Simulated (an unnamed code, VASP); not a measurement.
## Ga2Cl3: VASP beside the unnamed code

```
CELL_PARAMETERS angstrom
6.64359 0.00000 0.00000
0.00000 6.64359 0.00000
0.00000 0.00000 6.64359
ATOMIC_POSITIONS crystal
Ga 0.25000 0.25000 0.25000
Ga 0.25000 0.75000 0.75000
Ga 0.75000 0.75000 0.25000
Ga 0.75000 0.25000 0.75000
Cl 0.00000 0.50000 0.50000
Cl 0.00000 0.50000 0.00000
Cl 0.50000 0.00000 0.50000
Cl 0.00000 0.00000 0.50000
Cl 0.50000 0.00000 0.00000
Cl 0.50000 0.50000 0.00000
```

Alike in both runs: functional PBE; k mesh 6 × 6 × 6; occupations gaussian, width 0.1 eV; no spin polarisation.

The unnamed code relaxed the structure, and its values are those at the end. VASP's run is a single point on that final structure, the one shown.

```csv
,VASP,unnamed code
version,VASP 6.6.1,unnamed code
potentials or method,"VASP PAW PBE potentials, release 64 (Ga_d, Cl)","scalar-relativistic, plane waves, PAW"
plane-wave cutoff (eV),500,420
valence electrons in the cell,94,94
```

```tsv
	VASP	unnamed code	unnamed code less VASP
gap on the k mesh at the Fermi level (eV)	none	none	-
pressure (GPa)	-0.1	0.0	+0.04
```

A gap of «none» marks a metal or a gap that the smearing closes.

How long it took:

|  | VASP | unnamed code |
| --- | --- | --- |
| wall time | not given | 107 s |
| run on | 1 core | 1 thread |
| processor | Intel Xeon 8259CL | Arm Neoverse V1 |
| launch command | `mpirun -np 1 vasp_std > vasp.out` | `dft run input.yaml --threads 1 --pin off --max-ram 2560MiB --backend cpu --events-out ev --progress --plain --runs-dir out` |

Each time is that of a single run on a host shared with other jobs, which can slow it. The unnamed code's time covers its whole relaxation, of 4 steps. The unnamed code was a development build.
